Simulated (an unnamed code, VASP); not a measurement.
# Two plane-wave programs on SrO

```
CELL_PARAMETERS angstrom
3.55329 0.00000 0.00000
-1.77664 3.07724 0.00000
0.00000 0.00000 6.21730
ATOMIC_POSITIONS crystal
Sr 0.33333 0.66667 0.25000
Sr 0.66667 0.33333 0.75000
O 0.00000 0.00000 0.00000
O 0.00000 0.00000 0.50000
```

Alike in both runs: task relaxation of cell and atoms; functional r2SCAN; k mesh 9 × 9 × 4; occupations gaussian, width 0.02 eV; no spin polarisation.

|  | VASP | unnamed code |
| --- | --- | --- |
| version | VASP 6.6.1 | unnamed code |
| potentials or method | VASP PAW PBE potentials, release 64 (Sr_sv, O) | scalar-relativistic, plane waves, PAW |
| plane-wave cutoff (eV) | 600 | 500 |
| valence electrons in the cell | 32 | 32 |

VASP gave:

- gap on the k mesh at the Fermi level, each at its own relaxed structure (eV): 3.52
- relaxed volume (Å³/atom): 17.00
- relaxed length of the cell vector where the two differ most in proportion (Å): 3.554

Q: Estimate the unnamed code's values.

A: gap on the k mesh at the Fermi level, each at its own relaxed structure (eV): 3.56; relaxed volume (Å³/atom): 16.92; relaxed length of the cell vector where the two differ most in proportion (Å): 3.547.

VASP's potentials were made for PBE, not for r2SCAN.

Cost of the runs:

|  | VASP | unnamed code |
| --- | --- | --- |
| wall time | not given | 64 s |
| run on | 1 core | 2 threads |
| processor | Intel Xeon Platinum 8259CL (Skylake/Cascade Lake) | AMD EPYC (Zen 3) |
| launch command | `mpirun -np 1 vasp_std > vasp.out` | `dft run input.yaml --threads 2 --pin off --max-ram 5120MiB --backend cpu --events-out ev --progress --plain --runs-dir out` |

Each time is that of a single run on a shared host, so it is rough. The unnamed code's time covers its whole relaxation, of 4 steps. The unnamed code was a development build. These times show the scale of the cost.
